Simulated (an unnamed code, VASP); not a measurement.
## Two plane-wave programs on WS2

File POSCAR:

```
WS2
1.0
    3.1810953945      0.0000000000      0.0000000000
   -1.5905476972      2.7549094235      0.0000000000
    0.0000000000      0.0000000000     16.1879566494
W S
1 2
Direct
    0.3333333333      0.6666666667      0.0000000000
    0.6666666667      0.3333333333      0.9036979994
    0.6666666667      0.3333333333      0.0963020006
```

The input INCAR.step1:

```
SYSTEM = WS2
  ALGO = Normal
  EDIFF = 1E-4
  ENCUT = 520
  GGA = PE
  ISMEAR = 0
  LASPH = .TRUE.
  LCHARG = .FALSE.
  LREAL = .FALSE.
  LWAVE = .TRUE.
  NBANDS = 20
  NELM = 80
  PREC = Accurate
  SIGMA = 0.02
```

The input INCAR.step2:

```
SYSTEM = WS2
  ALGO = Normal
  EDIFF = 1E-6
  ENCUT = 520
  ISIF = 2
  ISMEAR = 0
  ISTART = 1
  LASPH = .TRUE.
  LCHARG = .FALSE.
  LMIXTAU = .TRUE.
  LREAL = .FALSE.
  LWAVE = .FALSE.
  METAGGA = R2SCAN
  NBANDS = 20
  NELM = 80
  PREC = Accurate
  SIGMA = 0.02
```

KPOINTS

```
k-points
0
G
  12 12 2
  0 0 0
```

Input for the unnamed code:

```yaml
crystal:
  lattice:
    - [3.1810953945, 0.0, 0.0]
    - [-1.5905476972, 2.7549094235, 0.0]
    - [0.0, 0.0, 16.1879566494]
  atoms:
    - { symbol: W, position: [0.3333333333, 0.6666666667, 0.0] }
    - { symbol: S, position: [0.6666666667, 0.3333333333, 0.9036979994] }
    - { symbol: S, position: [0.6666666667, 0.3333333333, 0.0963020006] }
basis:
  ecutwfc: 500
kpoints:
  mp_grid: { grid: [12, 12, 2] }
  band_path: { path: [VBM, CBM], npoints: 2 }
hamiltonian:
  xc: r2scan
scf:
  occupations: { method: gaussian, width: 0.02 }
output:
  forces: true
  stress: true
  eigenvalues: true
checkpoint:
  read: start.run
  write: ck
  compress: false
  write_wavefunctions: false
  write_every: 100000
```

Alike in both runs: task single point; functional r2SCAN; k mesh 12 × 12 × 2; occupations gaussian, width 0.02 eV; no spin polarisation.

|  | VASP | unnamed code |
| --- | --- | --- |
| version | VASP 6.6.1 | unnamed code |
| potentials or method | VASP PAW PBE potentials, release 64 (W_sv, S) | scalar-relativistic, plane waves, PAW |
| plane-wave cutoff (eV) | 520 | 500 |
| valence electrons in the cell | 26 | 26 |

```csv
,VASP,unnamed code,unnamed code less VASP
gap on the k mesh at the Fermi level (eV),1.91,1.89,-0.015
least direct gap on the mesh (eV),1.93,1.92,-0.004
rms of the force components (eV/Å),0.012,0.002,-0.0101
```

VASP's potentials were made for PBE, not for r2SCAN. Atom by atom the forces differ by 0.010 eV/Å (rms over components).

Spin-orbit coupling is off throughout.

Run times:

- unnamed code: 29 s of wall time on 1 thread of an Intel Xeon at 2.7 GHz, started by `dft run input.yaml --threads 1 --pin off --max-ram 2560MiB --backend cpu --events-out ev --progress --plain --runs-dir out`.

Each run was timed once on a host shared with other jobs, which can slow it. A time includes anything else that the run computed. The unnamed code was a development build.
